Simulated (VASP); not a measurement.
# PtSe2 in VASP: single point with PBE+D3(BJ)

Aim: the single point of PtSe2 with PBE+D3(BJ).

Program: VASP 6.6.1. These are calculated values, not measurements. Logs are shortened: lines on timing, memory, paths and dates and some standing lists are left out, and cuts for length are marked.

### 1 The cell of the first run

The cell holds a slab with vacuum, 6 atoms: a = 3.706 Å, b = 3.706 Å, c = 22.800 Å, α = 90.00°, β = 90.00°, γ = 120.00°.

### 2 Single point, PBE+D3(BJ), collinear spin, zero start

The input, INCAR:

```
ALGO = Normal ; DIPOL = 0.5 0.5 0.388
EDIFF = 1E-6 ; ENCUT = 400
GGA = PE ; GGA_COMPAT = F
IDIPOL = 3 ; ISIF = 2
ISMEAR = 0 ; ISPIN = 2
IVDW = 12 ; LASPH = T
LCHARG = F ; LDIPOL = T
LMAXMIX = 4 ; LORBIT = 11
LREAL = F ; LWAVE = F
MAGMOM = 0 0 0 0 0 0 ; NBANDS = 35
NELM = 200 ; NELMDL = -8
PREC = Accurate ; SIGMA = 0.05
```

The input, KPOINTS:

```
k-points
0
Gamma
  9 9 1
```

The input, POSCAR:

```
PtSe2
1.0
    3.7061791855      0.0000000000      0.0000000000
   -1.8530895928      3.2096453256      0.0000000000
    0.0000000000      0.0000000000     22.8002038144
Pt Se
2 4
Direct
    0.0000000000      0.0000000000      0.2554824071
    1.0000000000      1.1666666667      0.5212739745
    0.3333333333      0.6666666667      0.3135981575
    0.6666666667      0.3333333333      0.1973666567
    0.6666666667      0.5000000000      0.5793897248
    0.3333333333      0.8333333333      0.4631582241
```

Potentials or basis: VASP PAW PBE potentials, release 64 (Pt, Se).

Command:

```bash
$ cat potpaw_PBE.64/Pt/POTCAR potpaw_PBE.64/Se/POTCAR > POTCAR
$ mpirun -np 1 vasp_std > vasp.out
```

OUTCAR:

```text
EDIFF = 1E-6
   ENCUT = 400
   GGA = PE
   ISIF = 2
   ISMEAR = 0
   ISPIN = 2
   IVDW = 12
   LASPH = T
   LORBIT = 11
   LREAL = F
   NELM = 200
   NELMDL = -8
   PREC = Accurate
 IVDW          = 12

 ion  position               nearest neighbor table
   1  0.000  0.000  0.255-   4 2.52   3 2.52   4 2.52   3 2.52   4 2.52   3 2.52
   2  0.000  0.167  0.521-   5 2.52   5 2.52   5 2.52   6 2.52   6 2.52   6 2.52
   3  0.333  0.667  0.314-   1 2.52   1 2.52   1 2.52
   4  0.667  0.333  0.197-   1 2.52   1 2.52   1 2.52
   5  0.667  0.500  0.579-   2 2.52   2 2.52   2 2.52
   6  0.333  0.833  0.463-   2 2.52   2 2.52   2 2.52

  LATTYP: Found a hexagonal cell.
 ALAT       =     3.7061791855
 C/A-ratio  =     6.1519431936

  Lattice vectors:

 A1 = (   3.7061791855,   0.0000000000,   0.0000000000)
 A2 = (  -1.8530895928,   3.2096453256,   0.0000000000)
 A3 = (   0.0000000000,   0.0000000000,  22.8002038144)

Analysis of symmetry for initial positions (statically):
=====================================================================
 Subroutine PRICEL returns:
 Original cell was already a primitive cell.

 Routine SETGRP: Setting up the symmetry group for a
 hexagonal supercell.

 Subroutine GETGRP returns: Found  2 space group operations
 (whereof  1 operations were pure point group operations)
 out of a pool of 24 trial point group operations.

The static configuration has the point symmetry C_1 .
 The point group associated with its full space group is C_2 .

Analysis of symmetry for dynamics (positions and initial velocities):
=====================================================================
 Subroutine PRICEL returns:
 Original cell was already a primitive cell.

 Routine SETGRP: Setting up the symmetry group for a
 hexagonal supercell.

 Subroutine GETGRP returns: Found  2 space group operations
 (whereof  1 operations were pure point group operations)
 out of a pool of 24 trial point group operations.

The dynamic configuration has the point symmetry C_1 .
 The point group associated with its full space group is C_2 .

Analysis of structural, dynamic, and magnetic symmetry:
=====================================================================
 Subroutine PRICEL returns:
 Original cell was already a primitive cell.

 Routine SETGRP: Setting up the symmetry group for a
 hexagonal supercell.

 Subroutine GETGRP returns: Found  2 space group operations
 (whereof  1 operations were pure point group operations)
 out of a pool of 24 trial point group operations.

The overall configuration has the point symmetry C_1 .
 The point group associated with its full space group is C_2 .

 Subroutine INISYM returns: Found  2 space group operations
 (whereof  1 operations are pure point group operations),
 and found     1 'primitive' translations

----------------------------------------------------------------------------------------

                                     Primitive cell

  volume of cell :     271.2203

  direct lattice vectors                    reciprocal lattice vectors
     3.706179185  0.000000000  0.000000000     0.269819658  0.155780452  0.000000000
    -1.853089593  3.209645326  0.000000000     0.000000000  0.311560904  0.000000000
     0.000000000  0.000000000 22.800203814     0.000000000  0.000000000  0.043859257

  length of vectors
     3.706179185  3.706179186 22.800203814     0.311560904  0.311560904  0.043859257

  position of ions in fractional coordinates (direct lattice)
     0.000000000  0.000000000  0.255482407
     0.000000000  0.166666667  0.521273974
     0.333333333  0.666666667  0.313598158
     0.666666667  0.333333333  0.197366657
     0.666666667  0.500000000  0.579389725
     0.333333333  0.833333333  0.463158224

  ion indices of the primitive-cell ions
   primitive index   ion index
                 1           1
                 2           2
                 3           3
                 4           4
                 5           5
                 6           6

[... 57 lines left out ...]
   ions per type =               2   4
   NGX,Y,Z   is equivalent  to a cutoff of  10.77, 10.77, 10.94 a.u.
   NGXF,Y,Z  is equivalent  to a cutoff of  21.53, 21.53, 21.87 a.u.
 SYSTEM =  unknown system
   PREC   = accura    normal or accurate (medium, high low for compatibility)
   ISTART =      0    job   : 0-new  1-cont  2-samecut
   ICHARG =      2    charge: 1-file 2-atom 10-const
   ISPIN  =      2    spin polarized calculation?
   LNONCOLLINEAR =      F non collinear calculations
   LSORBIT =      F    spin-orbit coupling
   LASPH  =      T    aspherical Exc in radial PAW
   ENCUT  =  400.0 eV  29.40 Ry    5.42 a.u.   6.04  6.04 37.18*2*pi/ulx,y,z
   NELM   =    200;   NELMIN=  2; NELMDL= -8     # of ELM steps
   EDIFF  = 0.1E-05   stopping-criterion for ELM
   LREAL  =      F    real-space projection
   EDIFFG = 0.1E-04   stopping-criterion for IOM
   NSW    =      0    number of steps for IOM
   IBRION =     -1    ionic relax: 0-MD 1-quasi-New 2-CG
   NFREE  =      0    steps in history (QN), initial steepest desc. (CG)
   ISIF   =      2    stress and relaxation
   ISYM   =      2    0-nonsym 1-usesym 2-fastsym
   POTIM  = 0.5000    time-step for ionic-motion
   TEBEG  =    0.0;   TEEND  =   0.0 temperature during run
   PSTRESS=    0.0 pullay stress
   NELECT =      44.0000    total number of electrons
   NUPDOWN=      -1.0000    fix difference up-down
   EMIN   =  10.00;   EMAX   =-10.00  energy-range for DOS
   EFERMI =   0.00;   METHOD = LEGACY
   ISMEAR =     0;   SIGMA  =   0.05  broadening in eV -4-tet -1-fermi 0-gaus
   EFERMI_NEDOS =   21; number of points for ismear=-14 and -15
   IALGO  =     38    algorithm
   IMIX   =      4    mixing-type and parameters
     AMIX     =   0.40;   BMIX     =  1.00
     AMIX_MAG =   1.60;   BMIX_MAG =  1.00
  volume/ion in A,a.u.               =      45.20       305.05
  Fermi-wavevector in a.u.,A,eV,Ry     =   0.892863  1.687267 10.846632  0.797205
  Thomas-Fermi vector in A             =   2.014867
   LORBIT       =     11    0 simple, 1 ext, 2 COOP (PROOUT), +10 PAW based schemes
   GGA     = PE    functional components
   LHFCALC =     F    Hartree Fock is set to
   AEXX    =    0.0000 exact exchange contribution
   IVDW    =    12    specifies the selected vdW correction
   LEPSILON=     F    determine dielectric tensor
   LRPA    =     F    only Hartree local field effects (RPA)
 spin polarized calculation
 Gauss-broadening in eV      SIGMA  =   0.05
  energy-cutoff  :      400.00
  volume of cell :      271.22
 maximum number of plane-waves:      4986
   NGX = 13   NGY = 13   NGZ = 75

 dipolmoment           0.000000      0.000000      0.000013 electrons x Angstroem

 number of electron      43.9999993 magnetization       0.0000000

 number of electron      43.9999993 magnetization      -0.0000000

 dipolmoment           0.000000      0.000000     -0.000003 electrons x Angstroem

 Free energy of the ion-electron system (eV)
  ---------------------------------------------------
  ext. energy  EPLUGINS =         0.00000000
  ---------------------------------------------------
  free energy    TOTEN  =       -28.51158292 eV

  energy without entropy =      -28.51158292  energy(sigma->0) =      -28.51158292

 E-fermi :  -0.0443     XC(G=0):  -5.4922

 val. band max:       -0.2749005250   @ k =   0.1111   0.1111   0.0000
 cond. band min:       0.5100699839   @ k =   0.2222  -0.0000   0.0000
 fundamental gap:      0.7849705089
 Fermi energy:        -0.0442622460

 spin component 1

 k-point     1 :       0.0000    0.0000    0.0000
  band No.  band energies     occupation
      1     -14.7714      1.00000
      2     -14.6963      1.00000
      3     -13.0464      1.00000
      4     -12.8989      1.00000
      5      -6.0615      1.00000
      6      -5.7715      1.00000
[... 877 lines left out ...]
     33       7.9560      0.00000
     34       8.1943      0.00000

 [... further k-points ...]

 spin component 2

 k-point     1 :       0.0000    0.0000    0.0000
  band No.  band energies     occupation
      1     -14.7714      1.00000
      2     -14.6963      1.00000
      3     -13.0464      1.00000
      4     -12.8989      1.00000
      5      -6.0615      1.00000
      6      -5.7715      1.00000
[... 877 lines left out ...]
     33       7.9560      0.00000
     34       8.1943      0.00000

 [... further k-points ...]

 [bands above 34 left out]

------------------------ aborting loop because EDIFF is reached ----------------------------------------

 vacuum level on the upper side and lower side of the slab       (xc-potential included)        -0.140        -0.141

 Edisp (eV)   -2.07935

 E8    (eV) :    -0.9211

  FORCE on cell =-STRESS in cart. coord.  units (eV):
  Direction    XX          YY          ZZ          XY          YZ          ZX
  --------------------------------------------------------------------------------------
  -------------------------------------------------------------------------------------
  Total      -0.03360    -0.00107    -0.00978    -0.02817     0.25158    -0.14525
  in kB      -0.19847    -0.00632    -0.05778    -0.16641     1.48615    -0.85803
  external pressure =       -0.09 kB  Pullay stress =        0.00 kB

 VOLUME and BASIS-vectors are now :
 -----------------------------------------------------------------------------
  energy-cutoff  :      400.00
  volume of cell :      271.22
      direct lattice vectors                 reciprocal lattice vectors
     3.706179185  0.000000000  0.000000000     0.269819658  0.155780452  0.000000000
    -1.853089593  3.209645326  0.000000000     0.000000000  0.311560904  0.000000000
     0.000000000  0.000000000 22.800203814     0.000000000  0.000000000  0.043859257

 POSITION                                       TOTAL-FORCE (eV/Angst)
 -----------------------------------------------------------------------------------
      0.00000      0.00000      5.82505        -0.009753      0.026836      0.044224
     -0.30885      0.53494     11.88515         0.018365     -0.021865     -0.044224
     -0.00000      2.13976      7.15010         0.034193     -0.062380     -0.061648
      1.85309      1.06988      4.50000         0.009541     -0.023315     -0.014056
      1.54424      1.60482     13.21020        -0.015421      0.019920      0.014056
     -0.30885      2.67470     10.56010        -0.036926      0.060802      0.061648
 -----------------------------------------------------------------------------------
    total drift:                                0.000072      0.000042     -0.000079

  FREE ENERGIE OF THE ION-ELECTRON SYSTEM (eV)
  ---------------------------------------------------
  free  energy   TOTEN  =       -30.5909336296 eV

  energy  without entropy=      -30.5909336296  energy(sigma->0) =      -30.59093363

 vacuum level on the upper side and lower side of the slab         4.890         4.890

 total charge

# of ion       s       p       d       tot
------------------------------------------
    1        0.677   0.698   7.999   9.374
    2        0.677   0.698   7.999   9.374
    3        1.481   2.248   0.058   3.787
    4        1.477   2.250   0.057   3.784
    5        1.477   2.250   0.057   3.784
    6        1.481   2.248   0.058   3.787
--------------------------------------------------
tot          7.270  10.391  16.227  33.888

 magnetization (x)

# of ion       s       p       d       tot
------------------------------------------
    1       -0.000  -0.000  -0.000  -0.000
    2       -0.000  -0.000  -0.000  -0.000
    3        0.000   0.000   0.000   0.000
    4        0.000   0.000  -0.000   0.000
    5        0.000   0.000  -0.000   0.000
    6        0.000   0.000   0.000   0.000
--------------------------------------------------
tot         -0.000   0.000  -0.000  -0.000
```

Wall time 13 min (1 thread of Oxide Virtual Turin-like, shared host); peak memory 0.44 GiB.

What came out:

```
Free energy                                           : -30.5909 eV
Largest force                                         : 0.094 eV/Å
Band gap on the k mesh                                : 0.79 eV (least direct gap 0.98 eV)
Net moment                                            : 0.00 μB per cell
Valence electrons inside the program's atomic spheres : Pt 9.37; Se 3.79, 3.78 (each value once)
Dispersion energy per atom                            : -0.347 eV
```

Forces on the atoms (eV/Å):
```
Pt  -0.010  0.027  0.044
Pt   0.018 -0.022 -0.044
Se   0.034 -0.062 -0.062
Se   0.010 -0.023 -0.014
Se  -0.015  0.020  0.014
Se  -0.037  0.061  0.062
```

Caveat: spin-orbit coupling is left out, which moves the levels of the heavy elements.
